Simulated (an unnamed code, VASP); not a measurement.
One calculation of LiCl, two programs

The input INCAR:

```
ALGO = Normal ; EDIFF = 1E-6
EDIFFG = -0.04 ; ENCUT = 600
GGA = PE ; IBRION = 2
ISIF = 3 ; ISMEAR = 0
LASPH = T ; LCHARG = F
LREAL = F ; LWAVE = F
NELM = 60 ; NSW = 90
PREC = Accurate ; SIGMA = 0.1
```

KPOINTS

```
k-points
0
Gamma
  4 4 4
```

Contents of POSCAR:

```
LiCl
1.0
   -3.9874468900      3.9874468900      2.7556658200
    3.9874468900     -3.9874468900      2.7556658200
    3.9874468900      3.9874468900     -2.7556658200
Li Cl
6 6
Direct
    0.5000000000      0.5000000000      0.0000000000
    0.0000000000      0.0000000000      0.0000000000
    0.8556679600      0.3556679600      0.2113359100
    0.1443320400      0.6443320400      0.7886640900
    0.3556679600      0.1443320400      0.5000000000
    0.6443320400      0.8556679600      0.5000000000
    0.7500000000      0.2500000000      0.5000000000
    0.2500000000      0.7500000000      0.5000000000
    0.8943320400      0.6056679600      0.0000000000
    0.6056679600      0.8943320400      0.0000000000
    0.3943320400      0.3943320400      0.2886640900
    0.1056679600      0.1056679600      0.7113359100
```

Input for the unnamed code:

```yaml
crystal:
  lattice:
    - [-3.98744689, 3.98744689, 2.75566582]
    - [3.98744689, -3.98744689, 2.75566582]
    - [3.98744689, 3.98744689, -2.75566582]
  atoms:
    - { symbol: Li, position: [0.5, 0.5, 0.0] }
    - { symbol: Li, position: [0.0, 0.0, 0.0] }
    - { symbol: Li, position: [0.85566796, 0.35566796, 0.21133591] }
    - { symbol: Li, position: [0.14433204, 0.64433204, 0.78866409] }
    - { symbol: Li, position: [0.35566796, 0.14433204, 0.5] }
    - { symbol: Li, position: [0.64433204, 0.85566796, 0.5] }
    - { symbol: Cl, position: [0.75, 0.25, 0.5] }
    - { symbol: Cl, position: [0.25, 0.75, 0.5] }
    - { symbol: Cl, position: [0.89433204, 0.60566796, 0.0] }
    - { symbol: Cl, position: [0.60566796, 0.89433204, 0.0] }
    - { symbol: Cl, position: [0.39433204, 0.39433204, 0.28866409] }
    - { symbol: Cl, position: [0.10566796, 0.10566796, 0.71133591] }
basis:
  ecutwfc: 420
kpoints:
  mp_grid: { grid: [4, 4, 4] }
hamiltonian:
  xc: pbe
scf:
  occupations: { method: gaussian, width: 0.1 }
  lower_state_search: "off"
output:
  forces: true
  stress: true
  eigenvalues: true
relax:
  adjacent_minimum: "off"
  f_tol: 0.04
  max_steps: 70
  cell: { stress_tol: 0.4 }
```

Alike in both runs: task relaxation of cell and atoms; functional PBE; k mesh 4 × 4 × 4; occupations gaussian, width 0.1 eV; no spin polarisation.

|  | VASP | unnamed code |
| --- | --- | --- |
| version | VASP 6.6.1 | unnamed code |
| potentials or method | VASP PAW PBE potentials, release 64 (Li_sv, Cl), cutoff 600 eV | scalar-relativistic, plane waves, PAW |
| valence electrons in the cell | 60 | 60 |

|  | VASP | unnamed code | unnamed code less VASP |
| --- | --- | --- | --- |
| gap on the k mesh at the Fermi level, each at its own relaxed structure (eV) | 4.28 | 4.29 | +0.014 |
| relaxed volume (Å³/atom) | 21.94 | 21.95 | +0.015 |
| relaxed length of the cell vector where the two differ most in proportion (Å) | 7.196 | 7.199 | +0.0032 |

Noted on VASP's run: the cutoff is under 1.25 times that of the potentials, so the pressure is a little rough; the volume moved by over 15 %.

Time and hardware:

- unnamed code: 55 s of wall time on 1 thread of an Arm Neoverse V2, started by `dft run input.yaml --threads 1 --pin off --max-ram 2560MiB --backend cpu --events-out ev --progress --plain --runs-dir out`.

Each time is that of a single run on a shared host, so it is rough. The unnamed code's time covers its whole relaxation, of 7 steps. The unnamed code was a development build. These times show the scale of the cost.
